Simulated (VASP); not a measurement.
A run of VASP 6.6.1 is set up as follows.

Contents of POSCAR:

```
Al
1.0
    2.0248050000      2.0248050000      0.0000000000
   -2.0248050000      2.0248050000      0.0000000000
    0.0000000000      2.0248050000      2.0248050000
Al
1
Direct
    0.0000000000      0.0000000000      0.0000000000
```

The input INCAR.step1:

```
ALGO = Normal ; EDIFF = 1E-5
EDIFFG = -0.005 ; ENCUT = 550
GGA = PE ; GGA_COMPAT = False
IBRION = 2 ; ISIF = 3
ISMEAR = -1 ; LASPH = True
LCHARG = False ; LREAL = False
LWAVE = True ; NELM = 120
NELMIN = 4 ; NSW = 100
PREC = Accurate ; SIGMA = 0.1
```

The input INCAR.step2:

```
ALGO = Normal ; EDIFF = 1E-7
EDIFFG = -0.002 ; ENCUT = 550
GGA_COMPAT = False ; IBRION = 2
ISIF = 3 ; ISMEAR = -1
ISTART = 1 ; LASPH = True
LCHARG = False ; LMIXTAU = True
LREAL = False ; LWAVE = False
METAGGA = R2SCAN ; NELM = 120
NELMIN = 4 ; NSW = 100
PREC = Accurate ; SIGMA = 0.1
```

File KPOINTS:

```
k-points
0
Gamma
  14 14 14
```

Potentials or basis: VASP PAW PBE potentials, release 64 (Al).

Command:

```bash
$ cat potpaw_PBE.64/Al/POTCAR > POTCAR
$ cp INCAR.step1 INCAR
$ mpirun -np 1 vasp_std > vasp.out
$ cp INCAR.step2 INCAR
$ mpirun -np 1 vasp_std > vasp.out
```

Problem. Estimate the relaxed cell.

Solution. a = 2.818 Å, b = 2.818 Å, c = 2.818 Å, α = 60.00°, β = 60.00°, γ = 90.00°.

Problem. Estimate the relaxed volume.

Solution. 15.83 Å³/atom.

Final structure:
```cif
data_structure
_symmetry_space_group_name_H-M 'P 1'
_symmetry_Int_Tables_number 1
_cell_length_a 2.8184
_cell_length_b 2.8184
_cell_length_c 2.8184
_cell_angle_alpha 60.000
_cell_angle_beta 60.000
_cell_angle_gamma 90.000
_cell_volume 15.83
loop_
_atom_site_label
_atom_site_type_symbol
_atom_site_fract_x
_atom_site_fract_y
_atom_site_fract_z
_atom_site_occupancy
Al1 Al 0.00000 0.00000 0.00000 1
```

Caveat: the PAW data sets were made with another functional, which shifts forces and pressure a little.

Cost: the r2SCAN cell relaxation behind this took 5.3 min of wall time on one MPI rank of Intel Xeon (Emerald Rapids). The host was shared, so the time is rough.
